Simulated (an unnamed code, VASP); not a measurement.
One calculation of In2O3, two programs

```
CELL_PARAMETERS angstrom
3.35000 0.00000 0.00000
-1.67500 2.90118 0.00000
0.00000 0.00000 5.97196
ATOMIC_POSITIONS crystal
In 0.33333 0.66667 0.23708
In 0.66667 0.33333 0.76292
O 0.00000 0.00000 0.00000
O 0.33333 0.66667 0.65424
O 0.66667 0.33333 0.34576
```

Alike in both runs: task single point; functional r2SCAN; k mesh 9 × 9 × 4; no spin polarisation.

|  | VASP | unnamed code |
| --- | --- | --- |
| version | VASP 6.6.1 | unnamed code |
| potentials or method | VASP PAW PBE potentials, release 64 (In_d, O) | plane waves, PAW |
| plane-wave cutoff (eV) | 520 | 500 |
| occupations | gaussian, width 0.01 eV | fixed |
| valence electrons in the cell | 44 | 44 |

```tsv
	VASP	unnamed code	unnamed code less VASP
gap on the k mesh at the Fermi level (eV)	1.73	1.72	-0.008
pressure (GPa)	14.3	13.0	-1.30
traceless stress, the component that is largest in VASP (GPa)	-4.11	-3.67	+0.439
rms of the force components (eV/Å)	0.172	0.166	-0.0062
```

VASP's potentials were made for PBE, not for r2SCAN. Atom by atom the forces differ by 0.009 eV/Å (rms over components).

Run times:

- unnamed code: 5.7 s of wall time on 2 threads of an Arm Neoverse V1, started by `dft run input.yaml --threads 2 --pin off --max-ram 3686MiB --backend cpu --events-out ev --progress --plain --runs-dir out`.

Each run was timed once on a shared host, so it is rough. A run may also have computed things that aren't shown. The unnamed code was a development build.
